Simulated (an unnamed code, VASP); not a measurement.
# CoPdO2 in VASP and in the unnamed code

```
Co Pd O
1.0
     1.38948    0.80222    6.44290
    -1.38948    0.80222    6.44290
     0.00000   -1.60444    6.44290
Co Pd O
1 1 2
Direct
  0.00000 0.00000 0.00000
  0.50000 0.50000 0.50000
  0.71837 0.71837 0.71837
  0.28163 0.28163 0.28163
```

Change from the starting cell: species swapped into the RbGdO2 type (R-3m, No. 166).

Alike in both runs: functional PBE; k mesh 12 × 12 × 12; occupations gaussian, width 0.1 eV; collinear spin.

The unnamed code relaxed the structure, and its values are those at the end. VASP's run is a single point on that final structure, the one shown.

|  | VASP | unnamed code |
| --- | --- | --- |
| version | VASP 6.6.1 | unnamed code |
| potentials or method | VASP PAW PBE potentials, release 64 (Co, Pd, O) | scalar-relativistic, plane waves, PAW |
| plane-wave cutoff (eV) | 520 | 420 |
| valence electrons in the cell | 31 | 47 |

The unnamed code gave:

| Item | Value |
| --- | --- |
| gap on the k mesh at the Fermi level (eV) | none |
| pressure (GPa) | 0.0 |
| rms of the force components (eV/Å) | 0.000 |
| net moment per atom (μB) | 0.08 |
| size of the moment on the site where the two differ most (μB) | 0.22 |

What did VASP give for the same quantities?

gap on the k mesh at the Fermi level (eV): none; pressure (GPa): -0.1; rms of the force components (eV/Å): 0.028; net moment per atom (μB): 0.07; size of the moment on the site where the two differ most (μB): 0.21.

Site moments also hang on the region over which each program counts them. A gap of «none» marks a metal or a gap that the smearing closes. VASP's potentials hold 31 valence electrons a cell and the unnamed code's 47, so a difference there can come from the potentials and not from the codes.

Run times:

|  | VASP | unnamed code |
| --- | --- | --- |
| wall time | not given | 5.1 min |
| run on | 1 core | 1 thread |
| processor | Intel Xeon 8259CL | Arm Neoverse V1 |
| launch command | `mpirun -np 1 vasp_std > vasp.out` | `dft run input.yaml --threads 1 --pin off --max-ram 2560MiB --backend cpu --events-out ev --progress --plain --runs-dir out` |

Each time is that of a single run on a shared host, so it is rough. The unnamed code's time covers its whole relaxation, of 7 steps. The unnamed code was a development build.
